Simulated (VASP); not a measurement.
# RaH2 (Fm-3m) in VASP: notebook, part 2 of 3

VASP 6.6.1.

### 3 Single point, PBEsol (23.93 Å³/atom)

This run uses another cell than the first one, of 23.93 Å³/atom.

INCAR reads:

```
PREC = Accurate
ENCUT = 500
EDIFF = 1E-6
ISMEAR = 0
SIGMA = 0.05
LREAL = False
LASPH = True
NELM = 120
ALGO = Normal
ISIF = 2
LWAVE = False
LCHARG = False
GGA = PS
NBANDS = 13
GGA_COMPAT = False
```

KPOINTS reads:

```
Automatic mesh
0
Gamma
  6 6 6
```

POSCAR reads:

```
RaH2
1.0
    0.0000000000      3.2986472396      3.2986472396
    3.2986472396      0.0000000000      3.2986472396
    3.2986472396      3.2986472396      0.0000000000
Ra H
1 2
Direct
    0.0000000000      0.0000000000      0.0000000000
    0.2500000000      0.2500000000      0.2500000000
    0.7500000000      0.7500000000      0.7500000000
```

Potentials or basis: VASP PAW PBE potentials, release 64 (Ra_sv, H).

On the command line:

```
$ cat potpaw_PBE.64/Ra_sv/POTCAR potpaw_PBE.64/H/POTCAR > POTCAR
$ mpirun -np 1 vasp_std > vasp.out
```

OUTCAR:

```text
PREC = Accurate
   ENCUT = 500
   EDIFF = 1E-6
   ISMEAR = 0
   LREAL = False
   LASPH = True
   NELM = 120
   ISIF = 2
   GGA = PS

 ion  position               nearest neighbor table
   1  0.000  0.000  0.000-
   2  0.250  0.250  0.250-
   3  0.750  0.750  0.750-

  LATTYP: Found a face centered cubic cell.
 ALAT       =     6.5972944792

  Lattice vectors:

 A1 = (   0.0000000000,   3.2986472396,   3.2986472396)
 A2 = (   3.2986472396,   0.0000000000,   3.2986472396)
 A3 = (   3.2986472396,   3.2986472396,   0.0000000000)

Analysis of symmetry for initial positions (statically):
=====================================================================
 Subroutine PRICEL returns:
 Original cell was already a primitive cell.

 Routine SETGRP: Setting up the symmetry group for a
 face centered cubic supercell.

 Subroutine GETGRP returns: Found 48 space group operations
 (whereof 48 operations were pure point group operations)
 out of a pool of 48 trial point group operations.

The static configuration has the point symmetry O_h .

Analysis of symmetry for dynamics (positions and initial velocities):
=====================================================================
 Subroutine PRICEL returns:
 Original cell was already a primitive cell.

 Routine SETGRP: Setting up the symmetry group for a
 face centered cubic supercell.

 Subroutine GETGRP returns: Found 48 space group operations
 (whereof 48 operations were pure point group operations)
 out of a pool of 48 trial point group operations.

The dynamic configuration has the point symmetry O_h .

 Subroutine INISYM returns: Found 48 space group operations
 (whereof 48 operations are pure point group operations),
 and found     1 'primitive' translations

----------------------------------------------------------------------------------------

                                     Primitive cell

  volume of cell :      71.7856

  direct lattice vectors                    reciprocal lattice vectors
     0.000000000  3.298647240  3.298647240    -0.151577287  0.151577287  0.151577287
     3.298647240  0.000000000  3.298647240     0.151577287 -0.151577287  0.151577287
     3.298647240  3.298647240  0.000000000     0.151577287  0.151577287 -0.151577287

  length of vectors
     4.664991664  4.664991664  4.664991664     0.262539563  0.262539563  0.262539563

  position of ions in fractional coordinates (direct lattice)
     0.000000000  0.000000000  0.000000000
     0.250000000  0.250000000  0.250000000
     0.750000000  0.750000000  0.750000000

  ion indices of the primitive-cell ions
   primitive index   ion index
                 1           1
                 2           2
                 3           3

----------------------------------------------------------------------------------------

 KPOINTS: Automatic mesh

Automatic generation of k-mesh.
 Grid dimensions read from file:
 generate k-points for:    6    6    6

 Generating k-lattice:

  Cartesian coordinates                     Fractional coordinates (reciprocal lattice)
    -0.025262881  0.025262881  0.025262881     0.166666667  0.000000000  0.000000000
     0.025262881 -0.025262881  0.025262881     0.000000000  0.166666667  0.000000000
     0.025262881  0.025262881 -0.025262881     0.000000000  0.000000000  0.166666667

  Length of vectors
     0.043756594  0.043756594  0.043756594

  Shift w.r.t. Gamma in fractional coordinates (k-lattice)
     0.000000000  0.000000000  0.000000000

 Subroutine IBZKPT returns following result:
 ===========================================

 Found     16 irreducible k-points:

 Following reciprocal coordinates:
            Coordinates               Weight
  0.000000  0.000000  0.000000      1.000000
  0.166667  0.000000  0.000000      8.000000
  0.333333  0.000000  0.000000      8.000000
  0.500000  0.000000  0.000000      4.000000
  0.166667  0.166667  0.000000      6.000000
  0.333333  0.166667  0.000000     24.000000
[... 8 lines left out ...]
 -0.333333  0.333333  0.166667     24.000000
 -0.333333  0.500000  0.166667     12.000000
   k-points           NKPTS =     16   k-points in BZ     NKDIM =     16   number of bands    NBANDS=     13
   number of dos      NEDOS =    301   number of ions     NIONS =      3
   total plane-waves  NPLWV =  46656
   dimension x,y,z NGX =    36 NGY =   36 NGZ =   36
   dimension x,y,z NGXF=    72 NGYF=   72 NGZF=   72
   ions per type =               1   2
   NGX,Y,Z   is equivalent  to a cutoff of  12.83, 12.83, 12.83 a.u.
   NGXF,Y,Z  is equivalent  to a cutoff of  25.66, 25.66, 25.66 a.u.
 SYSTEM =  unknown system
   PREC   = accura    normal or accurate (medium, high low for compatibility)
   ISTART =      0    job   : 0-new  1-cont  2-samecut
   ICHARG =      2    charge: 1-file 2-atom 10-const
   ISPIN  =      1    spin polarized calculation?
   LNONCOLLINEAR =      F non collinear calculations
   LSORBIT =      F    spin-orbit coupling
   LASPH  =      T    aspherical Exc in radial PAW
   ENCUT  =  500.0 eV  36.75 Ry    6.06 a.u.   8.51  8.51  8.51*2*pi/ulx,y,z
   NELM   =    120;   NELMIN=  2; NELMDL= -5     # of ELM steps
   EDIFF  = 0.1E-05   stopping-criterion for ELM
   LREAL  =      F    real-space projection
   EDIFFG = 0.1E-04   stopping-criterion for IOM
   NSW    =      0    number of steps for IOM
   IBRION =     -1    ionic relax: 0-MD 1-quasi-New 2-CG
   NFREE  =      0    steps in history (QN), initial steepest desc. (CG)
   ISIF   =      2    stress and relaxation
   ISYM   =      2    0-nonsym 1-usesym 2-fastsym
   POTIM  = 0.5000    time-step for ionic-motion
   TEBEG  =    0.0;   TEEND  =   0.0 temperature during run
   PSTRESS=    0.0 pullay stress
   NELECT =      12.0000    total number of electrons
   NUPDOWN=      -1.0000    fix difference up-down
   EMIN   =  10.00;   EMAX   =-10.00  energy-range for DOS
[... 5 lines left out ...]
     AMIX     =   0.40;   BMIX     =  1.00
     AMIX_MAG =   1.60;   BMIX_MAG =  1.00
  volume/ion in A,a.u.               =      23.93       161.48
  Fermi-wavevector in a.u.,A,eV,Ry     =   0.901826  1.704204 11.065482  0.813290
  Thomas-Fermi vector in A             =   2.024954
   LORBIT       =      0    0 simple, 1 ext, 2 COOP (PROOUT), +10 PAW based schemes
   GGA     = PS    functional components
   LHFCALC =     F    Hartree Fock is set to
   AEXX    =    0.0000 exact exchange contribution
   IVDW    =     0    specifies the selected vdW correction
   LEPSILON=     F    determine dielectric tensor
   LRPA    =     F    only Hartree local field effects (RPA)
 non-spin polarized calculation
 Gauss-broadening in eV      SIGMA  =   0.05
  energy-cutoff  :      500.00
  volume of cell :       71.79
 maximum number of plane-waves:      1853
 NGX is ok and might be reduce to    36
   NGX = 17   NGY = 17   NGZ = 17

 number of electron      11.9999999 magnetization

 Free energy of the ion-electron system (eV)
  ---------------------------------------------------
  ext. energy  EPLUGINS =         0.00000000
  ---------------------------------------------------
  free energy    TOTEN  =        -9.26198688 eV

  energy without entropy =       -9.26198688  energy(sigma->0) =       -9.26198688

 E-fermi :   1.0177     XC(G=0):  -7.8134

 val. band max:        0.7245471939   @ k =   0.0000   0.0000   0.0000
 cond. band min:       2.1126692052   @ k =   0.5000   0.5000   0.0000
 fundamental gap:      1.3881220113
 Fermi energy:         1.0177265217

 k-point     1 :       0.0000    0.0000    0.0000
  band No.  band energies     occupation
      1     -27.8294      2.00000
      2      -9.3325      2.00000
      3      -9.3325      2.00000
      4      -9.3325      2.00000
      5      -2.6614      2.00000
      6       0.7245      2.00000
      7       4.5511      0.00000
      8       4.5511      0.00000
      9       4.5511      0.00000
     10       6.7236      0.00000
     11       6.7236      0.00000
     12       8.0643      0.00000
     13       8.5468      0.00000
[... 225 lines left out ...]
 k-point    16 :      -0.3333    0.5000    0.1667
  band No.  band energies     occupation
      1     -27.7977      2.00000
      2      -9.8734      2.00000
      3      -9.6524      2.00000
      4      -9.5397      2.00000
      5      -0.5556      2.00000
      6       0.0773      2.00000
      7       2.7031      0.00000
      8       5.0595      0.00000
      9       7.4942      0.00000
     10       7.9175      0.00000
     11       8.3119      0.00000
     12       8.3599      0.00000
     13       9.8488      0.00000

------------------------ aborting loop because EDIFF is reached ----------------------------------------

  FORCE on cell =-STRESS in cart. coord.  units (eV):
  Direction    XX          YY          ZZ          XY          YZ          ZX
  --------------------------------------------------------------------------------------
  -------------------------------------------------------------------------------------
  Total       -0.7317788     -0.7317788     -0.7317788     -0.0000000      0.0000000     -0.0000000
  in kB      -16.3325052    -16.3325052    -16.3325052     -0.0000000      0.0000000     -0.0000000
  external PRESSURE =     -16.3325052 kB  Pullay stress =       0.0000000 kB

 VOLUME and BASIS-vectors are now :
 -----------------------------------------------------------------------------
  energy-cutoff  :      500.00
  volume of cell :       71.79
      direct lattice vectors                 reciprocal lattice vectors
     0.000000000  3.298647240  3.298647240    -0.151577287  0.151577287  0.151577287
     3.298647240  0.000000000  3.298647240     0.151577287 -0.151577287  0.151577287
     3.298647240  3.298647240  0.000000000     0.151577287  0.151577287 -0.151577287

 POSITION                                       TOTAL-FORCE (eV/Angst)
 -----------------------------------------------------------------------------------
      0.00000      0.00000      0.00000         0.000000      0.000000      0.000000
      1.64932      1.64932      1.64932        -0.000000     -0.000000     -0.000000
      4.94797      4.94797      4.94797         0.000000      0.000000      0.000000
 -----------------------------------------------------------------------------------
    total drift:                               -0.000000      0.000000      0.000000

  FREE ENERGIE OF THE ION-ELECTRON SYSTEM (eV)
  ---------------------------------------------------
  free  energy   TOTEN  =        -9.2619868756 eV

  energy  without entropy=       -9.2619868756  energy(sigma->0) =       -9.26198688
```

OSZICAR:

```text
N       E                     dE             d eps       ncg     rms          rms(c)
DAV:   1     0.643509262943E+02    0.64351E+02   -0.43592E+03   416   0.726E+02
DAV:   2    -0.414460367022E+01   -0.68496E+02   -0.65625E+02   511   0.151E+02
DAV:   3    -0.997265173362E+01   -0.58280E+01   -0.58140E+01   571   0.491E+01
DAV:   4    -0.101324509880E+02   -0.15980E+00   -0.15970E+00   621   0.943E+00
DAV:   5    -0.101380207550E+02   -0.55698E-02   -0.55695E-02   612   0.125E+00    0.105E+01
DAV:   6    -0.940934237417E+01    0.72868E+00   -0.54378E-01   516   0.310E+00    0.563E+00
DAV:   7    -0.924357752884E+01    0.16576E+00   -0.76387E-01   516   0.339E+00    0.323E+00
DAV:   8    -0.924762187632E+01   -0.40443E-02   -0.60625E-02   574   0.106E+00    0.615E+00
DAV:   9    -0.926152133916E+01   -0.13899E-01   -0.34770E-02   451   0.943E-01    0.463E+00
DAV:  10    -0.926140480699E+01    0.11653E-03   -0.48524E-03   516   0.378E-01    0.340E+00
DAV:  11    -0.926206981100E+01   -0.66500E-03   -0.11283E-03   466   0.151E-01    0.289E+00
DAV:  12    -0.926215792826E+01   -0.88117E-04   -0.20085E-04   501   0.618E-02    0.245E+00
DAV:  13    -0.926210815657E+01    0.49772E-04   -0.59639E-05   516   0.392E-02    0.189E+00
DAV:  14    -0.926204529657E+01    0.62860E-04   -0.55791E-05   509   0.369E-02    0.144E+00
DAV:  15    -0.926201314357E+01    0.32153E-04   -0.32574E-05   630   0.287E-02    0.975E-01
DAV:  16    -0.926199201398E+01    0.21130E-04   -0.30890E-05   580   0.284E-02    0.421E-01
DAV:  17    -0.926198717167E+01    0.48423E-05   -0.13364E-05   683   0.174E-02    0.126E-01
DAV:  18    -0.926198687560E+01    0.29607E-06   -0.10020E-06   392   0.581E-03
   1 F= -.92619869E+01 E0= -.92619869E+01  d E =-.152821E-18
```

stdout:

```text
POSCAR found type information on POSCAR RaH
 POSCAR found :  2 types and       3 ions
 scaLAPACK will be used
 -----------------------------------------------------------------------------
|                                                                             |
|                                                                             |
|     You enforced a specific xc type in the INCAR file but a different       |
|     I HOPE YOU KNOW WHAT YOU ARE DOING!                                     |
|                                                                             |
 -----------------------------------------------------------------------------

 LDA part: xc-table for (Slater+PW92), standard interpolation
 POSCAR, INCAR and KPOINTS ok, starting setup
 FFT: planning ... GRIDC
 FFT: planning ... GRID_SOFT
 FFT: planning ... GRID
 WAVECAR not read
 entering main loop
```

It took 33 s on 1 thread of Intel Xeon Platinum 8488C (Sapphire Rapids), shared host; peak memory 0.21 GiB.

Results:

```yaml
Free_energy: -9.2620 eV
Pressure: -1.6 GPa
Band_gap_on_the_k_mesh: 1.39 eV (least direct gap 1.72 eV)
```

Caveat: the PAW data sets were made with another functional, which shifts forces and pressure a little; spin-orbit coupling is left out, which moves the levels of the heavy elements.

(Continued in part 3 of 3.)
